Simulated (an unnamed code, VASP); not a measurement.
**One calculation of MgZn5S6, two programs**

```
Mg Zn S
1.0
     3.87673    0.00000    0.00000
    -1.93836    3.35734    0.00000
     0.00000    0.00000   19.03210
Mg Zn S
1 5 6
Direct
  0.33333 0.66667 0.16655
  0.00000 0.00000 0.99591
  0.00000 0.00000 0.50213
  0.66667 0.33333 0.66682
  0.66667 0.33333 0.33766
  0.33333 0.66667 0.83122
  0.00000 0.00000 0.11965
  0.00000 0.00000 0.62629
  0.33333 0.66667 0.29644
  0.66667 0.33333 0.79073
  0.66667 0.33333 0.46143
  0.33333 0.66667 0.95514
```

Alike in both runs: task single point; functional PBE; k mesh 12 × 12 × 2; occupations gaussian, width 0.02 eV; no spin polarisation.

|  | VASP | unnamed code |
| --- | --- | --- |
| version | VASP 6.6.1 | unnamed code |
| potentials or method | VASP PAW PBE potentials, release 64 (Mg, Zn, S) | scalar-relativistic, plane waves, PAW |
| plane-wave cutoff (eV) | 520 | 420 |
| valence electrons in the cell | 98 | 106 |

```csv
,VASP,unnamed code,unnamed code less VASP
gap on the k mesh at the Fermi level (eV),2.11,2.11,-0.002
least direct gap on the mesh (eV),2.11,2.11,-0.002
```

VASP's potentials hold 98 valence electrons a cell and the unnamed code's 106, so a difference there can come from the potentials and not from the codes.

Run times:

|  | VASP | unnamed code |
| --- | --- | --- |
| wall time | not given | 42 s |
| run on | 1 core | 4 threads |
| processor | Intel Xeon 8259CL | Arm Neoverse V2 |
| launch command | `mpirun -np 1 vasp_std > vasp.out` | `dft run input.yaml --threads 4 --pin off --max-ram 8192MiB --backend cpu --events-out ev --progress --plain --runs-dir out` |

Each run was timed once on a shared host, so it is rough. A time includes anything else that the run computed. The unnamed code was a development build. These times show the scale of the cost.
